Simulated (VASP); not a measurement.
# C (I4/mmm) in VASP: further runs, part 2 of 2

VASP 6.6.1.

## Step 3: Single point, LDA (strain -0.030 along x and y, +0.015 along z)

Contents of INCAR:

```
PREC = Accurate
ENCUT = 1300
EDIFF = 1E-6
ISMEAR = 0
SIGMA = 0.05
LREAL = False
LASPH = True
NELM = 120
ALGO = Normal
ISIF = 2
LWAVE = False
LCHARG = False
NBANDS = 26
GGA_COMPAT = False
```

Contents of KPOINTS:

```
regular mesh
0
Gamma
  8 8 8
```

Contents of POSCAR:

```
C
1.0
   -2.3380863495      2.3380863495      2.4465542730
    2.3380863495     -2.3380863495      2.4465542730
    2.3380863495      2.3380863495     -2.4465542730
C
8
Direct
    0.3254710859      0.0000000000      0.0000000000
    0.6745289141      0.6745289141      0.6745289141
    0.0000000000      0.3254710859      0.0000000000
    0.0000000000      0.0000000000      0.3254710859
    0.0000000000      0.6745289141      0.0000000000
    0.3254710859      0.3254710859      0.3254710859
    0.6745289141      0.0000000000      0.0000000000
    0.0000000000      0.0000000000      0.6745289141
```

Potentials or basis: VASP PAW LDA potentials, release 64 (C_h).

Started as:

```console
> cat potpaw_LDA.64/C_h/POTCAR > POTCAR
> mpirun -np 1 vasp_std > vasp.out
```

OUTCAR:

```text
PREC = Accurate
   ENCUT = 1300
   EDIFF = 1E-6
   ISMEAR = 0
   LREAL = False
   LASPH = True
   NELM = 120
   ISIF = 2

 ion  position               nearest neighbor table
   1  0.325  0.000  0.000-   7 1.44   6 1.52   8 1.52
   2  0.675  0.675  0.675-   6 1.44   5 1.52   7 1.52
   3  0.000  0.325  0.000-   5 1.44   6 1.52   8 1.52
   4  0.000  0.000  0.325-   8 1.44   7 1.52   5 1.52
   5  0.000  0.675  0.000-   3 1.44   2 1.52   4 1.52
   6  0.325  0.325  0.325-   2 1.44   1 1.52   3 1.52
   7  0.675  0.000  0.000-   1 1.44   2 1.52   4 1.52
   8  0.000  0.000  0.675-   4 1.44   3 1.52   1 1.52

  LATTYP: Found a body centered tetragonal cell.
 ALAT       =     4.6761726990
 C/A-ratio  =     1.0463917526

  Lattice vectors:

 A1 = (  -2.3380863495,   2.3380863495,   2.4465542730)
 A2 = (   2.3380863495,  -2.3380863495,   2.4465542730)
 A3 = (   2.3380863495,   2.3380863495,  -2.4465542730)

Analysis of symmetry for initial positions (statically):
=====================================================================
 Subroutine PRICEL returns:
 Original cell was already a primitive cell.

 Routine SETGRP: Setting up the symmetry group for a
 body centered tetragonal supercell.

 Subroutine GETGRP returns: Found 16 space group operations
 (whereof 16 operations were pure point group operations)
 out of a pool of 16 trial point group operations.

The static configuration has the point symmetry D_4h.

Analysis of symmetry for dynamics (positions and initial velocities):
=====================================================================
 Subroutine PRICEL returns:
 Original cell was already a primitive cell.

 Routine SETGRP: Setting up the symmetry group for a
 body centered tetragonal supercell.

 Subroutine GETGRP returns: Found 16 space group operations
 (whereof 16 operations were pure point group operations)
 out of a pool of 16 trial point group operations.

The dynamic configuration has the point symmetry D_4h.

 Subroutine INISYM returns: Found 16 space group operations
 (whereof 16 operations are pure point group operations),
 and found     1 'primitive' translations

----------------------------------------------------------------------------------------

                                     Primitive cell

  volume of cell :      53.4978

  direct lattice vectors                    reciprocal lattice vectors
    -2.338086350  2.338086350  2.446554273     0.000000000  0.213850100  0.204369061
     2.338086350 -2.338086350  2.446554273     0.213850100  0.000000000  0.204369061
     2.338086350  2.338086350 -2.446554273     0.213850100  0.213850100  0.000000000

  length of vectors
     4.113261889  4.113261889  4.113261889     0.295801586  0.295801586  0.302429712

  position of ions in fractional coordinates (direct lattice)
     0.325471086  0.000000000  0.000000000
     0.674528914  0.674528914  0.674528914
     0.000000000  0.325471086  0.000000000
     0.000000000  0.000000000  0.325471086
     0.000000000  0.674528914  0.000000000
     0.325471086  0.325471086  0.325471086
     0.674528914  0.000000000  0.000000000
[... 42 lines left out ...]
  0.125000  0.000000  0.000000      8.000000
  0.250000  0.000000  0.000000      8.000000
  0.375000 -0.000000  0.000000      8.000000
  0.500000  0.000000  0.000000      4.000000
  0.125000  0.125000  0.000000      8.000000
[... 16 lines left out ...]
  0.250000  0.125000  0.125000     16.000000
  0.375000  0.125000  0.125000      8.000000
 [... further k-points ...]
   k-points           NKPTS =     59   k-points in BZ     NKDIM =     59   number of bands    NBANDS=     26
   number of dos      NEDOS =    301   number of ions     NIONS =      8
   total plane-waves  NPLWV = 110592
   dimension x,y,z NGX =    48 NGY =   48 NGZ =   48
   dimension x,y,z NGXF=    96 NGYF=   96 NGZF=   96
   ions per type =               8
   NGX,Y,Z   is equivalent  to a cutoff of  19.40, 19.40, 19.40 a.u.
   NGXF,Y,Z  is equivalent  to a cutoff of  38.80, 38.80, 38.80 a.u.
 SYSTEM =  unknown system
   PREC   = accura    normal or accurate (medium, high low for compatibility)
   ISTART =      0    job   : 0-new  1-cont  2-samecut
   ICHARG =      2    charge: 1-file 2-atom 10-const
   ISPIN  =      1    spin polarized calculation?
   LNONCOLLINEAR =      F non collinear calculations
   LSORBIT =      F    spin-orbit coupling
   LASPH  =      T    aspherical Exc in radial PAW
   ENCUT  = 1300.0 eV  95.55 Ry    9.77 a.u.  12.09 12.09 12.09*2*pi/ulx,y,z
   NELM   =    120;   NELMIN=  2; NELMDL= -5     # of ELM steps
   EDIFF  = 0.1E-05   stopping-criterion for ELM
   LREAL  =      F    real-space projection
   EDIFFG = 0.1E-04   stopping-criterion for IOM
   NSW    =      0    number of steps for IOM
   IBRION =     -1    ionic relax: 0-MD 1-quasi-New 2-CG
   NFREE  =      0    steps in history (QN), initial steepest desc. (CG)
   ISIF   =      2    stress and relaxation
   ISYM   =      2    0-nonsym 1-usesym 2-fastsym
   POTIM  = 0.5000    time-step for ionic-motion
   TEBEG  =    0.0;   TEEND  =   0.0 temperature during run
   PSTRESS=    0.0 pullay stress
   NELECT =      32.0000    total number of electrons
   NUPDOWN=      -1.0000    fix difference up-down
   EMIN   =  10.00;   EMAX   =-10.00  energy-range for DOS
   EFERMI =   0.00;   METHOD = LEGACY
   ISMEAR =     0;   SIGMA  =   0.05  broadening in eV -4-tet -1-fermi 0-gaus
   EFERMI_NEDOS =   21; number of points for ismear=-14 and -15
   IALGO  =     38    algorithm
   IMIX   =      4    mixing-type and parameters
     AMIX     =   0.40;   BMIX     =  1.00
     AMIX_MAG =   1.60;   BMIX_MAG =  1.00
  volume/ion in A,a.u.               =       6.69        45.13
  Fermi-wavevector in a.u.,A,eV,Ry     =   1.379366  2.606624 25.887132  1.902651
  Thomas-Fermi vector in A             =   2.504342
   LORBIT       =      0    0 simple, 1 ext, 2 COOP (PROOUT), +10 PAW based schemes
   GGA     = CA    functional components
   LHFCALC =     F    Hartree Fock is set to
   AEXX    =    0.0000 exact exchange contribution
   IVDW    =     0    specifies the selected vdW correction
   LEPSILON=     F    determine dielectric tensor
   LRPA    =     F    only Hartree local field effects (RPA)
 non-spin polarized calculation
 Gauss-broadening in eV      SIGMA  =   0.05
  energy-cutoff  :     1300.00
  volume of cell :       53.50
 maximum number of plane-waves:      5738
   NGX = 25   NGY = 25   NGZ = 25

 number of electron      32.0000000 magnetization

 Free energy of the ion-electron system (eV)
  ---------------------------------------------------
  ext. energy  EPLUGINS =         0.00000000
  ---------------------------------------------------
  free energy    TOTEN  =       -75.06401272 eV

  energy without entropy =      -75.06401272  energy(sigma->0) =      -75.06401272

 E-fermi :   8.8217     XC(G=0): -12.3503

 val. band max:        8.5779333456   @ k =   0.5000   0.5000   0.5000
 cond. band min:      10.8967249345   @ k =  -0.1250  -0.1250   0.1250
 fundamental gap:      2.3187915889
 Fermi energy:         8.8216539891

 k-point     1 :       0.0000    0.0000    0.0000
  band No.  band energies     occupation
      1     -13.2124      2.00000
      2      -5.3405      2.00000
      3      -4.4422      2.00000
      4      -4.4422      2.00000
      5      -3.8027      2.00000
      6      -3.7460      2.00000
[... 685 lines left out ...]
     25      20.6948      0.00000
     26      20.8825      0.00000

 [... further k-points ...]

------------------------ aborting loop because EDIFF is reached ----------------------------------------

  FORCE on cell =-STRESS in cart. coord.  units (eV):
  Direction    XX          YY          ZZ          XY          YZ          ZX
  --------------------------------------------------------------------------------------
  -------------------------------------------------------------------------------------
  Total        9.4422961      9.4422961     -0.2709956      0.0000000      0.0000000      0.0000000
  in kB      282.7823244    282.7823244     -8.1159022      0.0000000      0.0000000      0.0000000
  external PRESSURE =     185.8162489 kB  Pullay stress =       0.0000000 kB

 VOLUME and BASIS-vectors are now :
 -----------------------------------------------------------------------------
  energy-cutoff  :     1300.00
  volume of cell :       53.50
      direct lattice vectors                 reciprocal lattice vectors
    -2.338086350  2.338086350  2.446554273     0.000000000  0.213850100  0.204369061
     2.338086350 -2.338086350  2.446554273     0.213850100  0.000000000  0.204369061
     2.338086350  2.338086350 -2.446554273     0.213850100  0.213850100  0.000000000

 POSITION                                       TOTAL-FORCE (eV/Angst)
 -----------------------------------------------------------------------------------
     -0.76098      0.76098      0.79628        -0.652772      0.652772     -0.582772
      1.57711      1.57711      1.65027        -0.652772     -0.652772      0.582772
      0.76098     -0.76098      0.79628         0.652772     -0.652772     -0.582772
      0.76098      0.76098     -0.79628         0.652772      0.652772      0.582772
      1.57711     -1.57711      1.65027        -0.652772      0.652772      0.582772
      0.76098      0.76098      0.79628         0.652772      0.652772     -0.582772
     -1.57711      1.57711      1.65027         0.652772     -0.652772      0.582772
      1.57711      1.57711     -1.65027        -0.652772     -0.652772     -0.582772
 -----------------------------------------------------------------------------------
    total drift:                               -0.000000     -0.000000      0.000000

  FREE ENERGIE OF THE ION-ELECTRON SYSTEM (eV)
  ---------------------------------------------------
  free  energy   TOTEN  =       -75.0640127232 eV

  energy  without entropy=      -75.0640127232  energy(sigma->0) =      -75.06401272
```

Wall time 2.2 min (1 thread of Intel Xeon 6975P-C (Granite Rapids), shared host); peak memory 0.38 GiB.

What came out:

* Free energy: -75.0640 eV
* Pressure: 18.6 GPa
* Largest force: 1.092 eV/Å
* Band gap on the k mesh: 2.32 eV (least direct gap 2.85 eV)

Forces on the atoms (eV/Å):
```
C   -0.653  0.653 -0.583
C   -0.653 -0.653  0.583
C    0.653 -0.653 -0.583
C    0.653  0.653  0.583
C   -0.653  0.653  0.583
C    0.653  0.653 -0.583
C    0.653 -0.653  0.583
C   -0.653 -0.653 -0.583
```

Stress tensor (GPa, compression positive):
```
28.28  0.00  0.00
 0.00 28.28  0.00
 0.00  0.00 -0.81
```

Levels at points of the mesh, in eV from the valence-band top:
```
           k point  band 14  band 15  band 16  band 17  band 18  band 19
(0.00, 0.00, 0.00)    -0.70    -0.70    -0.06     2.80     4.72     4.72
(0.50, 0.00, 0.00)    -3.24    -2.83    -2.31     3.67     5.62     6.09
(0.50, 0.50, 0.00)    -3.03    -2.56    -2.32     3.97     4.45     5.52
(0.50, 0.50, 0.50)    -0.58     0.00     0.00     3.64     5.44     5.44
```

Caveat: the cell differs from its parent crystal (strain -0.030 along x and y, +0.015 along z); the stress differs along the axes, from -1 to 28 GPa; forces of over 1 eV/Å act on the atoms, so gaps and moduli don't describe the material at rest. A k mesh can miss the band edges.

## Step 4: Single point, LDA (strain +0.030 along x and y, -0.030 along z)

Contents of INCAR:

```
PREC = Accurate ; ENCUT = 1300
EDIFF = 1E-6 ; ISMEAR = 0
SIGMA = 0.05 ; LREAL = F
LASPH = T ; NELM = 120
ALGO = Normal ; ISIF = 2
LWAVE = F ; LCHARG = F
NBANDS = 26 ; GGA_COMPAT = F
```

Contents of KPOINTS:

```
Automatic mesh
0
Gamma
  8 8 8
```

Changes to POSCAR since step 3:

```diff
@@ -2,5 +2,5 @@
 1.0
-   -2.3380863495      2.3380863495      2.4465542730
-    2.3380863495     -2.3380863495      2.4465542730
-    2.3380863495      2.3380863495     -2.4465542730
+   -2.4827102475      2.4827102475      2.3380863495
+    2.4827102475     -2.4827102475      2.3380863495
+    2.4827102475      2.4827102475     -2.3380863495
 C
```

Started as:

```console
> cat potpaw_LDA.64/C_h/POTCAR > POTCAR
> mpirun -np 1 vasp_std > vasp.out
```

Wall time 3.9 min (1 thread of Intel Xeon Platinum 8559C (Emerald Rapids), shared host); peak memory 0.4 GiB.

Results (log left out):

* Free energy: -75.0679 eV
* Pressure: -7.5 GPa
* Largest force: 1.237 eV/Å
* Band gap on the k mesh: 2.19 eV (least direct gap 3.13 eV)

Forces in eV/Å, atoms in the order of the input:
```
C    0.442 -0.442  1.067
C    0.442  0.442 -1.067
C   -0.442  0.442  1.067
C   -0.442 -0.442 -1.067
C    0.442 -0.442 -1.067
C   -0.442 -0.442  1.067
C   -0.442  0.442 -1.067
C    0.442  0.442  1.067
```

Stress tensor (GPa, compression positive):
```
-19.35   0.00   0.00
  0.00 -19.35   0.00
  0.00   0.00  16.23
```

Levels at points of the mesh, in eV from the valence-band top:
```csv
k point,band 12,band 13,band 14,band 15,band 16,band 17,band 18,band 19,band 20,band 21
"(0.00, 0.00, 0.00)",-5.76,-5.64,-1.42,-0.57,-0.57,2.68,2.68,5.21,7.03,7.68
"(0.50, 0.00, 0.00)",-5.15,-3.71,-3.41,-2.69,-2.58,3.40,4.19,5.13,5.54,6.45
"(0.50, 0.50, 0.00)",-4.71,-4.13,-3.25,-3.07,-2.40,3.05,4.81,5.93,6.30,6.63
"(0.50, 0.50, 0.50)",-6.12,-6.12,-0.79,-0.79,0.00,3.26,4.36,5.56,5.56,7.16
```

Caveat: the cell differs from its parent crystal (strain +0.030 along x and y, -0.030 along z); the stress differs along the axes, from -19 to 16 GPa; forces of over 1 eV/Å act on the atoms, so gaps and moduli don't describe the material at rest. A k mesh can miss the band edges.

## Step 5: Summary

| cell | gap on the mesh (eV) | pressure (GPa) | largest force (eV/Å) |
| --- | --- | --- | --- |
| a = 4.135 Å, angles 111.1, 111.1, 106.2°, 8 atoms | 1.99 | 13.3 | 1.31 |
| a = 4.113 Å, angles 110.7, 110.7, 107.0°, 8 atoms | 2.32 | 18.6 | 1.09 |
| a = 4.218 Å, angles 107.9, 107.9, 112.7°, 8 atoms | 2.19 | -7.5 | 1.24 |

Alike in all rows: task single point; level LDA; potentials or basis VASP PAW LDA potentials, release 64 (C_h); no spin polarisation; k mesh 8 × 8 × 8; cutoff (eV) 1300; smearing gaussian 0.05 eV.

Caveats: forces of over 1 eV/Å act on the atoms, so gaps and moduli don't describe the material at rest; the stress differs along the axes, from -11 to 25 GPa (at least some runs); the stress differs along the axes, from -1 to 28 GPa (at least some runs); the stress differs along the axes, from -19 to 16 GPa (at least some runs).

Absolute energies hang on the potentials; compare differences alone.
